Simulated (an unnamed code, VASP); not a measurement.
This is a calculation of Sn for VASP 6.6.1.

INCAR

```
  PREC = Accurate
  ENCUT = 500
  EDIFF = 1E-7
  ISMEAR = -1
  SIGMA = 0.05
  LREAL = False
  LASPH = True
  NELM = 120
  ALGO = Normal
  ISIF = 3
  LWAVE = False
  LCHARG = False
  GGA = B5
  ALDAX = 1.0
  AGGAX = 1.0
  AGGAC = 1.0
  ALDAC = 0.0
  IVDW = 12
  VDW_S6 = 1.0
  VDW_S8 = 2.6996
  VDW_A1 = 0.4298
  VDW_A2 = 4.2359
  IBRION = 2
  NSW = 60
  EDIFFG = -0.01
  GGA_COMPAT = False
  NELMIN = 4
  KPAR = 8
```

Contents of KPOINTS:

```
Automatic mesh
0
Gamma
  10 9 10
```

The input POSCAR:

```
Sn
1.0
   -1.6664398100      1.7077874900      2.1828021800
    1.7938717800     -1.8589232500      2.3916531200
    1.6937133800      1.8854440200     -2.2975624100
Sn
1
Direct
    0.0000000000      0.0000000000      0.0000000000
```

Potentials or basis: VASP PAW PBE potentials, release 64 (Sn_d).

Run with:

```sh
$ cat potpaw_PBE.64/Sn_d/POTCAR > POTCAR
$ mpirun -np 8 vasp_std > vasp.out
```

Translate it to the unnamed code. Potentials there: unnamed-code PAW.

As run (the cutoff follows the program's own potentials):

File input.yaml:

```yaml
crystal:
  lattice:
    - [-1.66643981, 1.70778749, 2.18280218]
    - [1.79387178, -1.85892325, 2.39165312]
    - [1.69371338, 1.88544402, -2.29756241]
  atoms:
    - { symbol: Sn, position: [0.0, 0.0, 0.0] }
hamiltonian:
  xc: blyp
  pseudopotentials: { kind: paw }
  dispersion: d3bj
kpoints:
  mp_grid: { grid: [10, 9, 10] }
scf:
  occupations: { method: fermi_dirac, width: 0.05 }
output:
  forces: true
  stress: true
  eigenvalues: true
relax:
  f_tol: 0.01
  max_steps: 40
  cell: { stress_tol: 0.05 }
```

Potentials or basis: unnamed-code PAW.

The run is started by

```console
$ dft run input.yaml --threads 2 --pin off --max-ram 5632MiB --backend cpu --events-out ev --progress --plain --runs-dir out
```

Both were run:

|  | VASP | unnamed code | unnamed code less VASP |
| --- | --- | --- | --- |
| gap on the k mesh at the Fermi level, each at its own relaxed structure (eV) | none | none | - |
| relaxed volume (Å³/atom) | 27.53 | 27.54 | +0.003 |
| relaxed length of the cell vector where the two differ most in proportion (Å) | 3.332 | 3.341 | +0.0095 |

VASP's potentials were made for PBE, not for BLYP. A gap of «none» marks a metal or a gap that the smearing closes.

Noted on the unnamed code's run: the plane-wave basis is chosen anew once the cell has moved, so the energies of steps on either side of that aren't comparable.

Cost of the runs:

|  | VASP | unnamed code |
| --- | --- | --- |
| wall time | not given | 123 s |
| run on | 8 cores (one MPI rank each) | 2 threads |
| processor | Intel Xeon 6975P-C (Granite Rapids) | Intel Xeon at 2.7 GHz |
| launch command | `mpirun -np 8 vasp_std > vasp.out` | `dft run input.yaml --threads 2 --pin off --max-ram 5632MiB --backend cpu --events-out ev --progress --plain --runs-dir out` |

Each run was timed once on a shared host, so it is rough. The unnamed code's time covers its whole relaxation, of 14 steps. The unnamed code was a development build.
